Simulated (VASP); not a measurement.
# SnSe2 (Fm-3m) in VASP: notebook

Aim: see how the results for SnSe2 move with the level of theory and the settings. Levels: PBE, LDA. Tasks: single point.

Everything below comes from runs of VASP 6.6.1. Logs are shortened: lines on timing, memory, paths and dates and some standing lists are left out, and cuts for length are marked.

### Step 1. The cell of the first run

The structure is cubic, space group Fm-3m (No. 225). The conventional cell has a = 6.814 Å, b = 6.814 Å, c = 6.814 Å, α = 90.00°, β = 90.00°, γ = 90.00°. Within 3.9 Å of Sn (site symmetry m-3m) lie 8 Se at 2.95 Å. Within 3.9 Å of Se (site symmetry -43m) lie 4 Sn at 2.95 Å and 6 Se at 3.41 Å.

### Step 2. Single point, PBE, non-collinear spin, zero start, spin-orbit coupling

The input, INCAR:

```
SYSTEM = SnSe2
ALGO = Normal
EDIFF = 1E-6
ENCUT = 500
GGA = PE
GGA_COMPAT = .False.
ISIF = 2
ISMEAR = -1
LASPH = .True.
LCHARG = .False.
LORBIT = 11
LORBMOM = .True.
LREAL = .False.
LSORBIT = .True.
LWAVE = .False.
MAGMOM = 0 0 0 0 0 0 0 0 0
NBANDS = 39
NELM = 200
PREC = Accurate
SIGMA = 0.02
```

The input, KPOINTS:

```
k-points
0
Gamma
  4 4 4
  0 0 0
```

The input, POSCAR:

```
SnSe2
1.0
    0.0000000000      3.4068553756      3.4068553756
    3.4068553756      0.0000000000      3.4068553756
    3.4068553756      3.4068553756      0.0000000000
Sn Se
1 2
Direct
    0.0000000000      0.0000000000      0.0000000000
    0.2500000000      0.2500000000      0.2500000000
    0.7500000000      0.7500000000      0.7500000000
```

Potentials or basis: VASP PAW PBE potentials, release 64 (Sn_d, Se).

Launch:

```bash
cat potpaw_PBE.64/Sn_d/POTCAR potpaw_PBE.64/Se/POTCAR > POTCAR
mpirun -np 1 vasp_ncl > vasp.out
```

OUTCAR:

```text
SYSTEM = SnSe2
   EDIFF = 1E-6
   ENCUT = 500
   GGA = PE
   ISIF = 2
   ISMEAR = -1
   LASPH = .True.
   LORBIT = 11
   LREAL = .False.
   LSORBIT = .True.
   NELM = 200
   PREC = Accurate

 ion  position               nearest neighbor table
   1  0.000  0.000  0.000-   3 2.95   3 2.95   3 2.95   2 2.95   3 2.95   2 2.95   2 2.95   2 2.95

   2  0.250  0.250  0.250-   1 2.95   1 2.95   1 2.95   1 2.95
   3  0.750  0.750  0.750-   1 2.95   1 2.95   1 2.95   1 2.95

  LATTYP: Found a face centered cubic cell.
 ALAT       =     6.8137107512

  Lattice vectors:

 A1 = (   0.0000000000,   3.4068553756,   3.4068553756)
 A2 = (   3.4068553756,   0.0000000000,   3.4068553756)
 A3 = (   3.4068553756,   3.4068553756,   0.0000000000)

Analysis of symmetry for initial positions (statically):
=====================================================================
 Subroutine PRICEL returns:
 Original cell was already a primitive cell.

 Routine SETGRP: Setting up the symmetry group for a
 face centered cubic supercell.

 Subroutine GETGRP returns: Found 48 space group operations
 (whereof 48 operations were pure point group operations)
 out of a pool of 48 trial point group operations.

The static configuration has the point symmetry O_h .

Analysis of symmetry for dynamics (positions and initial velocities):
=====================================================================
 Subroutine PRICEL returns:
 Original cell was already a primitive cell.

 Routine SETGRP: Setting up the symmetry group for a
 face centered cubic supercell.

 Subroutine GETGRP returns: Found 48 space group operations
 (whereof 48 operations were pure point group operations)
 out of a pool of 48 trial point group operations.

The dynamic configuration has the point symmetry O_h .

Analysis of structural, dynamic, and magnetic symmetry:
=====================================================================
 Subroutine PRICEL returns:
 Original cell was already a primitive cell.

 Routine SETGRP: Setting up the symmetry group for a
 face centered cubic supercell.

 Subroutine GETGRP returns: Found 48 space group operations
 (whereof 48 operations were pure point group operations)
 out of a pool of 48 trial point group operations.

The overall configuration has the point symmetry O_h .

 Subroutine INISYM returns: Found 48 space group operations
 (whereof 48 operations are pure point group operations),
 and found     1 'primitive' translations

[... 488 lines left out ...]
      0.00000      0.00000      0.00000         0.000000      0.000000     -0.000000
      1.70343      1.70343      1.70343        -0.000000     -0.000000     -0.000000
      5.11028      5.11028      5.11028         0.000000      0.000000      0.000000
 -----------------------------------------------------------------------------------
    total drift:                                0.000000      0.000000      0.000000

  FREE ENERGIE OF THE ION-ELECTRON SYSTEM (eV)
  ---------------------------------------------------
  free  energy   TOTEN  =       -10.6333005103 eV

  energy  without entropy=      -10.6205553236  energy(sigma->0) =      -10.62692792

 orbital moment (x)

 # of ion     p       d       tot
 ----------------------------------------
  1         0.000   0.000   0.000
  2        -0.000   0.000   0.000
  3        -0.000   0.000  -0.000
 ----------------------------------------
           -0.000   0.000  -0.000

 orbital moment (y)

 # of ion     p       d       tot
 ----------------------------------------
  1        -0.000   0.000  -0.000
  2         0.000  -0.000  -0.000
  3         0.000  -0.000   0.000
 ----------------------------------------
            0.000  -0.000   0.000

 orbital moment (z)

 # of ion     p       d       tot
 ----------------------------------------
  1         0.000   0.000   0.000
  2         0.000   0.000   0.000
  3         0.000   0.000   0.000
 ----------------------------------------
            0.000   0.000   0.000

 Spin-Orbit-Coupling matrix elements

 Ion:    1  E_soc:     -0.0843310
 l=   1
     0.0000000    -0.0079718    -0.0079718
    -0.0079718     0.0000000    -0.0079718
    -0.0079718    -0.0079718     0.0000000
 l=   2
     0.0000000    -0.0012586     0.0000000    -0.0012586    -0.0048248
    -0.0012586     0.0000000    -0.0036186    -0.0012586    -0.0012062
     0.0000000    -0.0036186     0.0000000    -0.0036186     0.0000000
    -0.0012586    -0.0012586    -0.0036186     0.0000000    -0.0012062
    -0.0048248    -0.0012062     0.0000000    -0.0012062     0.0000000
 l=   3
     0.0000000     0.0000000     0.0000000     0.0000000     0.0000000     0.0000000     0.0000000
     0.0000000     0.0000000     0.0000000     0.0000000     0.0000000     0.0000000     0.0000000
     0.0000000     0.0000000     0.0000000     0.0000000     0.0000000     0.0000000     0.0000000
     0.0000000     0.0000000     0.0000000     0.0000000     0.0000000     0.0000000     0.0000000
[... 29 lines left out ...]
 l=   2
     0.0000000     0.0000005     0.0000000     0.0000005    -0.0000031
     0.0000005     0.0000000    -0.0000023     0.0000005    -0.0000008
     0.0000000    -0.0000023     0.0000000    -0.0000023     0.0000000
     0.0000005     0.0000005    -0.0000023     0.0000000    -0.0000008
    -0.0000031    -0.0000008     0.0000000    -0.0000008     0.0000000
 l=   3
     0.0000000     0.0000000     0.0000000     0.0000000     0.0000000     0.0000000     0.0000000
     0.0000000     0.0000000     0.0000000     0.0000000     0.0000000     0.0000000     0.0000000
     0.0000000     0.0000000     0.0000000     0.0000000     0.0000000     0.0000000     0.0000000
     0.0000000     0.0000000     0.0000000     0.0000000     0.0000000     0.0000000     0.0000000
     0.0000000     0.0000000     0.0000000     0.0000000     0.0000000     0.0000000     0.0000000
     0.0000000     0.0000000     0.0000000     0.0000000     0.0000000     0.0000000     0.0000000
     0.0000000     0.0000000     0.0000000     0.0000000     0.0000000     0.0000000     0.0000000

 total charge

# of ion       s       p       d       tot
------------------------------------------
    1        1.240   0.760  10.031  12.031
    2        1.501   2.223   0.026   3.750
    3        1.501   2.223   0.026   3.750
--------------------------------------------------
tot          4.241   5.206  10.084  19.531

 magnetization (x)

# of ion       s       p       d       tot
------------------------------------------
    1        0.000   0.000  -0.000   0.000
    2       -0.000   0.000   0.000   0.000
    3       -0.000   0.000   0.000   0.000
--------------------------------------------------
tot         -0.000   0.000   0.000   0.000

 magnetization (y)

# of ion       s       p       d       tot
------------------------------------------
    1        0.000  -0.000   0.000   0.000
    2        0.000   0.000   0.000   0.000
    3        0.000   0.000   0.000   0.000
--------------------------------------------------
tot          0.000  -0.000   0.000   0.000

 magnetization (z)

# of ion       s       p       d       tot
------------------------------------------
    1        0.000   0.000   0.000   0.000
    2        0.000   0.000  -0.000  -0.000
    3        0.000   0.000   0.000   0.000
--------------------------------------------------
tot          0.000   0.000   0.000   0.000
```

It took 60 s on 1 thread of Intel Xeon 8481C, shared host; peak memory 0.39 GiB.

Results:

```yaml
Free_energy: -10.6333 eV
Pressure: 1.7 GPa
Net_moment: 0.00 μB per cell
Valence_electrons_inside_the_program's_atomic_spheres: Sn 12.03; Se 3.75
```

Moments on the atoms (μB; x, y, z):
```
Sn  0.00 0.00 0.00
Se  0.00 0.00 0.00
Se  0.00 0.00 0.00
```

Caveat: the k points lie up to 0.40 Å⁻¹ apart; the structure was generated, so it needn't be the stable form of SnSe2.

(Part 1 of 2 ends here.)
